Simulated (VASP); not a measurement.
**BaC3: single point with PBE**

The system is BaC3.

```
Ba C
1.0
     5.53869    0.00000    0.00000
    -2.76934    4.79664    0.00000
     0.00000    0.00000    6.33563
Ba C
2 6
Direct
  0.33333 0.66667 0.25000
  0.66667 0.33333 0.75000
  0.91466 0.82933 0.25000
  0.08534 0.91466 0.75000
  0.17067 0.08534 0.25000
  0.08534 0.17067 0.75000
  0.91466 0.08534 0.25000
  0.82933 0.91466 0.75000
```

```json
{"Program": "VASP 6.6.1", "Task": "single point", "Functional": "PBE", "Potentials or basis": "VASP PAW PBE potentials, release 64 (Ba_sv, C)", "Cutoff": "520 eV", "k mesh": "6 × 6 × 6", "Occupations": "gaussian, width 0.02 eV", "Spin": "no spin polarisation", "Dipole correction": "no", "Further INCAR settings": "ALGO = Normal; EDIFF = 1e-06; NBANDS = 32"}
```

```
Pressure               : 0.9 GPa
Largest force          : 0.148 eV/Å
Band gap on the k mesh : 1.20 eV (least direct gap 1.41 eV)
```

Forces on the atoms (eV/Å):
```
Ba   0.000  0.000  0.000
Ba   0.000  0.000  0.000
C    0.000 -0.148  0.000
C    0.129 -0.074  0.000
C    0.129  0.074  0.000
C    0.000  0.148  0.000
C   -0.129  0.074  0.000
C   -0.129 -0.074  0.000
```

Stress tensor (GPa, compression positive):
```
 1.41  0.00  0.00
 0.00  1.41  0.00
 0.00  0.00 -0.02
```

Levels at points of the mesh, in eV from the valence-band top:
| k point | band 18 | band 19 | band 20 | band 21 | band 22 | band 23 | band 24 | band 25 | band 26 | band 27 |
| --- | --- | --- | --- | --- | --- | --- | --- | --- | --- | --- |
| (0.00, 0.00, 0.00) | -2.62 | -0.24 | -0.24 | 0.00 | 0.00 | 1.92 | 1.92 | 3.43 | 3.43 | 3.56 |
| (0.50, 0.00, 0.00) | -1.90 | -1.25 | -0.97 | -0.49 | -0.21 | 1.20 | 1.65 | 3.67 | 4.19 | 4.42 |
| (0.00, 0.00, 0.50) | -2.86 | -0.20 | -0.20 | -0.20 | -0.20 | 3.31 | 3.31 | 3.31 | 3.31 | 4.14 |
| (0.50, 0.00, 0.50) | -2.07 | -0.99 | -0.99 | -0.42 | -0.42 | 2.14 | 2.14 | 2.76 | 2.76 | 4.94 |

It took 110 s on 1 thread of Intel(R) Xeon(R) 6975P-C (Granite Rapids), on a shared host, peak memory 0.34 GiB.

Caveat: spin-orbit coupling is left out, which moves the levels of the heavy elements. A k mesh can miss the band edges.
